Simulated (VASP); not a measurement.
# BiSbS4 (P2/m) in VASP: single point with PBE

Aim: the single point of BiSbS4 with PBE.

Program: VASP 6.6.1. These are calculated values, not measurements. Logs are shortened: lines on timing, memory, paths and dates and some standing lists are left out, and cuts for length are marked.

## Step 1: The cell of the first run

The structure is monoclinic, space group P2/m (No. 10). The conventional cell has a = 6.150 Å, b = 3.920 Å, c = 6.663 Å, α = 90.00°, β = 90.91°, γ = 90.00°. Within 3.4 Å of Sb (site symmetry 2/m) lie 6 S at 2.54 to 2.63 Å. Bi (site symmetry 2/m) has 6 S at 2.81 to 2.82 Å within 3.7 Å. Within 4.0 Å of S (site symmetry m) lie 2 Sb at 2.63 Å and 1 Bi at 2.81 Å and 10 S at 3.50 to 3.92 Å. Within 3.4 Å of S (site symmetry m) lie 1 Sb at 2.54 Å and 2 Bi at 2.82 Å.

## Step 2: Single point, PBE

INCAR reads:

```
SYSTEM = BiSbS4
PREC = Accurate ; ENCUT = 500
EDIFF = 1E-6 ; ISMEAR = 0
SIGMA = 0.15 ; LREAL = .False.
LASPH = .True. ; NELM = 120
ALGO = Normal ; ISIF = 2
LWAVE = .False. ; LCHARG = .False.
GGA = PE ; NBANDS = 31
GGA_COMPAT = .False.
```

KPOINTS reads:

```
regular mesh
0
Gamma
  2 3 2
  0 0 0
```

POSCAR reads:

```
BiSbS4
1.0
    6.1493273183      0.0000000000     -0.0491194214
    0.0000000000      3.9203018293      0.0000000000
   -0.0523403671      0.0000000000      6.6625686318
Sb Bi S
1 1 4
Direct
    0.0000000000      0.5000000000      0.5000000000
    0.0000000000      0.0000000000      0.0000000000
    0.7593765764      0.0000000000      0.6374308291
    0.2406234236      0.0000000000      0.3625691709
    0.2510042283      0.5000000000      0.8067242798
    0.7489957717      0.5000000000      0.1932757202
```

Potentials or basis: VASP PAW PBE potentials, release 64 (Sb, Bi_d, S).

Launch:

```bash
cat potpaw_PBE.64/Sb/POTCAR potpaw_PBE.64/Bi_d/POTCAR potpaw_PBE.64/S/POTCAR > POTCAR
mpirun -np 1 vasp_std > vasp.out
```

OUTCAR:

```text
SYSTEM = BiSbS4
   PREC = Accurate
   ENCUT = 500
   EDIFF = 1E-6
   ISMEAR = 0
   LREAL = .False.
   LASPH = .True.
   NELM = 120
   ISIF = 2
   GGA = PE

 ion  position               nearest neighbor table
   1  0.000  0.500  0.500-   5 2.54   6 2.54   3 2.63   4 2.63   3 2.63   4 2.63
   2  0.000  0.000  0.000-   3 2.81   4 2.81   5 2.82   6 2.82   5 2.82   6 2.82
   3  0.759  0.000  0.637-   1 2.63   1 2.63   2 2.81
   4  0.241  0.000  0.363-   1 2.63   1 2.63   2 2.81
   5  0.251  0.500  0.807-   1 2.54   2 2.82   2 2.82
   6  0.749  0.500  0.193-   1 2.54   2 2.82   2 2.82

  LATTYP: Found a simple monoclinic cell.
 ALAT       =     6.1495234925
 B/A-ratio  =     0.6374968457
 C/A-ratio  =     1.0834618693
 COS(beta)  =    -0.0158426613

  Lattice vectors:

 A1 = (   6.1493273183,   0.0000000000,  -0.0491194214)
 A2 = (   0.0000000000,   3.9203018293,   0.0000000000)
 A3 = (  -0.0523403671,   0.0000000000,   6.6625686318)

Analysis of symmetry for initial positions (statically):
=====================================================================
 Subroutine PRICEL returns:
 Original cell was already a primitive cell.

 Routine SETGRP: Setting up the symmetry group for a
 simple monoclinic supercell.

 Subroutine GETGRP returns: Found  4 space group operations
 (whereof  4 operations were pure point group operations)
 out of a pool of  4 trial point group operations.

The static configuration has the point symmetry C_2h.

Analysis of symmetry for dynamics (positions and initial velocities):
=====================================================================
 Subroutine PRICEL returns:
 Original cell was already a primitive cell.

 Routine SETGRP: Setting up the symmetry group for a
 simple monoclinic supercell.

 Subroutine GETGRP returns: Found  4 space group operations
 (whereof  4 operations were pure point group operations)
 out of a pool of  4 trial point group operations.

The dynamic configuration has the point symmetry C_2h.

 Subroutine INISYM returns: Found  4 space group operations
 (whereof  4 operations are pure point group operations),
 and found     1 'primitive' translations

----------------------------------------------------------------------------------------

                                     Primitive cell

  volume of cell :     160.6059

  direct lattice vectors                    reciprocal lattice vectors
     6.149327318  0.000000000 -0.049119421     0.162629618  0.000000000  0.001277599
     0.000000000  3.920301829  0.000000000     0.000000000  0.255082400  0.000000000
    -0.052340367  0.000000000  6.662568632     0.001198978  0.000000000  0.150101682

  length of vectors
     6.149523493  3.920301829  6.662774219     0.162634637  0.255082400  0.150106470

  position of ions in fractional coordinates (direct lattice)
     1.000000000  0.500000000  0.500000000
     0.000000000  0.000000000  0.000000000
     0.759376576  0.000000000  0.637430829
     0.240623424  0.000000000  0.362569171
     0.251004228  0.500000000  0.806724280
     0.748995772  0.500000000  0.193275720

  ion indices of the primitive-cell ions
   primitive index   ion index
                 1           1
                 2           2
                 3           3
                 4           4
                 5           5
                 6           6

----------------------------------------------------------------------------------------

 KPOINTS: regular mesh

Automatic generation of k-mesh.
 Grid dimensions read from file:
 generate k-points for:    2    3    2

 Generating k-lattice:

  Cartesian coordinates                     Fractional coordinates (reciprocal lattice)
     0.081314809  0.000000000  0.000638800     0.500000000  0.000000000 -0.000000000
     0.000000000  0.085027467  0.000000000     0.000000000  0.333333333  0.000000000
     0.000599489  0.000000000  0.075050841     0.000000000  0.000000000  0.500000000

  Length of vectors
     0.081317318  0.085027467  0.075053235

  Shift w.r.t. Gamma in fractional coordinates (k-lattice)
     0.000000000  0.000000000  0.000000000

 Subroutine IBZKPT returns following result:
 ===========================================

 Found      8 irreducible k-points:

 Following reciprocal coordinates:
            Coordinates               Weight
  0.000000  0.000000  0.000000      1.000000
  0.500000  0.000000  0.000000      1.000000
  0.000000  0.333333  0.000000      2.000000
  0.500000  0.333333  0.000000      2.000000
 -0.000000  0.000000  0.500000      1.000000
  0.500000  0.000000  0.500000      1.000000
 -0.000000  0.333333  0.500000      2.000000
  0.500000  0.333333  0.500000      2.000000
   k-points           NKPTS =      8   k-points in BZ     NKDIM =      8   number of bands    NBANDS=     31
   number of dos      NEDOS =    301   number of ions     NIONS =      6
   total plane-waves  NPLWV =  72000
   dimension x,y,z NGX =    48 NGY =   30 NGZ =   50
   dimension x,y,z NGXF=    96 NGYF=   60 NGZF=  100
   ions per type =               1   1   4
   NGX,Y,Z   is equivalent  to a cutoff of  12.98, 12.72, 12.48 a.u.
   NGXF,Y,Z  is equivalent  to a cutoff of  25.95, 25.44, 24.95 a.u.
 SYSTEM =  BiSbS4
   PREC   = accura    normal or accurate (medium, high low for compatibility)
   ISTART =      0    job   : 0-new  1-cont  2-samecut
   ICHARG =      2    charge: 1-file 2-atom 10-const
   ISPIN  =      1    spin polarized calculation?
   LNONCOLLINEAR =      F non collinear calculations
   LSORBIT =      F    spin-orbit coupling
   LASPH  =      T    aspherical Exc in radial PAW
   ENCUT  =  500.0 eV  36.75 Ry    6.06 a.u.  11.21  7.15 12.15*2*pi/ulx,y,z
   NELM   =    120;   NELMIN=  2; NELMDL= -5     # of ELM steps
   EDIFF  = 0.1E-05   stopping-criterion for ELM
   LREAL  =      F    real-space projection
   EDIFFG = 0.1E-04   stopping-criterion for IOM
   NSW    =      0    number of steps for IOM
   IBRION =     -1    ionic relax: 0-MD 1-quasi-New 2-CG
   NFREE  =      0    steps in history (QN), initial steepest desc. (CG)
   ISIF   =      2    stress and relaxation
   ISYM   =      2    0-nonsym 1-usesym 2-fastsym
   POTIM  = 0.5000    time-step for ionic-motion
   TEBEG  =    0.0;   TEEND  =   0.0 temperature during run
   PSTRESS=    0.0 pullay stress
   NELECT =      44.0000    total number of electrons
   NUPDOWN=      -1.0000    fix difference up-down
   EMIN   =  10.00;   EMAX   =-10.00  energy-range for DOS
   EFERMI =   0.00;   METHOD = LEGACY
   ISMEAR =     0;   SIGMA  =   0.15  broadening in eV -4-tet -1-fermi 0-gaus
   EFERMI_NEDOS =   21; number of points for ismear=-14 and -15
   IALGO  =     38    algorithm
   IMIX   =      4    mixing-type and parameters
     AMIX     =   0.40;   BMIX     =  1.00
     AMIX_MAG =   1.60;   BMIX_MAG =  1.00
  volume/ion in A,a.u.               =      26.77       180.64
  Fermi-wavevector in a.u.,A,eV,Ry     =   1.063258  2.009266 15.381617  1.130517
  Thomas-Fermi vector in A             =   2.198736
   LORBIT       =      0    0 simple, 1 ext, 2 COOP (PROOUT), +10 PAW based schemes
   GGA     = PE    functional components
   LHFCALC =     F    Hartree Fock is set to
   AEXX    =    0.0000 exact exchange contribution
   IVDW    =     0    specifies the selected vdW correction
   LEPSILON=     F    determine dielectric tensor
   LRPA    =     F    only Hartree local field effects (RPA)
 non-spin polarized calculation
 Gauss-broadening in eV      SIGMA  =   0.15
  energy-cutoff  :      500.00
  volume of cell :      160.61
 maximum number of plane-waves:      4082
 NGX is ok and might be reduce to    48

 number of electron      43.9999999 magnetization

 Free energy of the ion-electron system (eV)
  ---------------------------------------------------
  ext. energy  EPLUGINS =         0.00000000
  ---------------------------------------------------
  free energy    TOTEN  =       -25.12125053 eV

  energy without entropy =      -25.09376992  energy(sigma->0) =      -25.10751023

 E-fermi :   4.0637     XC(G=0):  -8.9091

 val. band max:        4.0441056460   @ k =   0.5000   0.3333   0.0000
 cond. band min:       4.1380410803   @ k =   0.5000   0.0000   0.5000
 fundamental gap:      0.0939354343
 Fermi energy:         4.0637011572

 k-point     1 :       0.0000    0.0000    0.0000
  band No.  band energies     occupation
      1     -18.6870      2.00000
      2     -18.6606      2.00000
      3     -18.6573      2.00000
      4     -18.6464      2.00000
      5     -18.6352      2.00000
      6     -10.3735      2.00000
[... 23 lines left out ...]
     30       9.6125      0.00000
     31      11.4603      0.00000

 k-point     2 :       0.5000    0.0000    0.0000
  band No.  band energies     occupation
      1     -18.6870      2.00000
      2     -18.6605      2.00000
      3     -18.6573      2.00000
      4     -18.6464      2.00000
      5     -18.6352      2.00000
      6     -10.2869      2.00000
[... 23 lines left out ...]
     30       9.7175      0.00000
     31      11.5116      0.00000

 k-point     3 :       0.0000    0.3333    0.0000
  band No.  band energies     occupation
      1     -18.6696      2.00000
      2     -18.6645      2.00000
      3     -18.6582      2.00000
      4     -18.6560      2.00000
      5     -18.6297      2.00000
      6      -9.5477      2.00000
[... 23 lines left out ...]
     30      10.4039      0.00000
     31      10.6322      0.00000

 k-point     4 :       0.5000    0.3333    0.0000
  band No.  band energies     occupation
      1     -18.6696      2.00000
      2     -18.6645      2.00000
      3     -18.6581      2.00000
      4     -18.6560      2.00000
      5     -18.6297      2.00000
      6      -9.4644      2.00000
[... 23 lines left out ...]
     30      10.1410      0.00000
     31      11.3805      0.00000

 k-point     5 :      -0.0000    0.0000    0.5000
  band No.  band energies     occupation
      1     -18.6870      2.00000
      2     -18.6604      2.00000
      3     -18.6573      2.00000
      4     -18.6464      2.00000
      5     -18.6353      2.00000
      6      -9.9433      2.00000
[... 23 lines left out ...]
     30      10.0040      0.00000
     31      10.1794      0.00000

 k-point     6 :       0.5000    0.0000    0.5000
  band No.  band energies     occupation
      1     -18.6870      2.00000
      2     -18.6603      2.00000
      3     -18.6573      2.00000
      4     -18.6464      2.00000
      5     -18.6353      2.00000
      6      -9.8539      2.00000
[... 23 lines left out ...]
     30       9.9735      0.00000
     31      10.3038      0.00000

 k-point     7 :      -0.0000    0.3333    0.5000
  band No.  band energies     occupation
      1     -18.6696      2.00000
      2     -18.6645      2.00000
      3     -18.6580      2.00000
      4     -18.6561      2.00000
      5     -18.6296      2.00000
      6      -9.1663      2.00000
[... 23 lines left out ...]
     30       9.4109      0.00000
     31       9.7395      0.00000

 k-point     8 :       0.5000    0.3333    0.5000
  band No.  band energies     occupation
      1     -18.6696      2.00000
      2     -18.6646      2.00000
      3     -18.6579      2.00000
      4     -18.6561      2.00000
      5     -18.6296      2.00000
      6      -9.0839      2.00000
[... 23 lines left out ...]
     30       9.7735      0.00000
     31       9.9815      0.00000

------------------------ aborting loop because EDIFF is reached ----------------------------------------

  FORCE on cell =-STRESS in cart. coord.  units (eV):
  Direction    XX          YY          ZZ          XY          YZ          ZX
  --------------------------------------------------------------------------------------
  -------------------------------------------------------------------------------------
  Total        0.0367489     -0.1297935      0.1272247      0.0000000      0.0000000     -0.1608230
  in kB        0.3666007     -1.2947983      1.2691715      0.0000000      0.0000000     -1.6043429
  external PRESSURE =       0.1136579 kB  Pullay stress =       0.0000000 kB

 VOLUME and BASIS-vectors are now :
 -----------------------------------------------------------------------------
  energy-cutoff  :      500.00
  volume of cell :      160.61
      direct lattice vectors                 reciprocal lattice vectors
     6.149327318  0.000000000 -0.049119421     0.162629618  0.000000000  0.001277599
     0.000000000  3.920301829  0.000000000     0.000000000  0.255082400  0.000000000
    -0.052340367  0.000000000  6.662568632     0.001198978  0.000000000  0.150101682

 POSITION                                       TOTAL-FORCE (eV/Angst)
 -----------------------------------------------------------------------------------
     -0.02617      1.96015      3.33128        -0.000000      0.000000      0.000000
      0.00000      0.00000      0.00000        -0.000000      0.000000      0.000000
      4.63629      0.00000      4.20963         0.000587      0.000000      0.018751
      1.46070      0.00000      2.40382        -0.000587      0.000000     -0.018751
      1.50128      1.96015      5.36253        -0.030309      0.000000     -0.013294
      4.59570      1.96015      1.25092         0.030309     -0.000000      0.013294
 -----------------------------------------------------------------------------------
    total drift:                                0.000000      0.000000     -0.000000

  FREE ENERGIE OF THE ION-ELECTRON SYSTEM (eV)
  ---------------------------------------------------
  free  energy   TOTEN  =       -25.1212505347 eV

  energy  without entropy=      -25.0937699170  energy(sigma->0) =      -25.10751023
```

Wall time 49 s (1 thread of Intel Xeon 8481C, shared host); peak memory 0.26 GiB.

Results:

* Free energy: -25.1213 eV
* Pressure: 0.0 GPa
* Largest force: 0.033 eV/Å
* Band gap on the k mesh: zero (bands 22 and 23 overlap by 0.24 eV)

Forces on the atoms (eV/Å):
```
Sb   0.000  0.000  0.000
Bi   0.000  0.000  0.000
S    0.001  0.000  0.019
S   -0.001  0.000 -0.019
S   -0.030  0.000 -0.013
S    0.030  0.000  0.013
```

Levels at points of the mesh, in eV from the Fermi level:
```
           k point  band 18  band 19  band 20  band 21  band 22  band 23  band 24  band 25  band 26  band 27
(0.00, 0.00, 0.00)    -1.59    -1.37    -1.02    -0.94    -0.89    -0.26     1.42     2.36     2.87     3.27
(0.50, 0.00, 0.00)    -1.74    -1.62    -1.04    -0.93    -0.85     0.42     1.35     2.58     2.71     3.26
(0.00, 0.00, 0.50)    -1.48    -1.17    -0.97    -0.77    -0.03     0.24     2.10     2.67     3.60     3.61
(0.50, 0.00, 0.50)    -1.99    -1.72    -1.67    -0.93    -0.28     0.07     2.52     2.94     3.67     3.86
```

Caveat: the k points lie up to 0.53 Å⁻¹ apart; spin-orbit coupling is left out, which moves the levels of the heavy elements; this functional lacks dispersion, which binds layers or chains, so the pressure and a relaxed spacing across them are unreliable.

The gap in the log of VASP goes by the Fermi energy; the results here count the filled bands.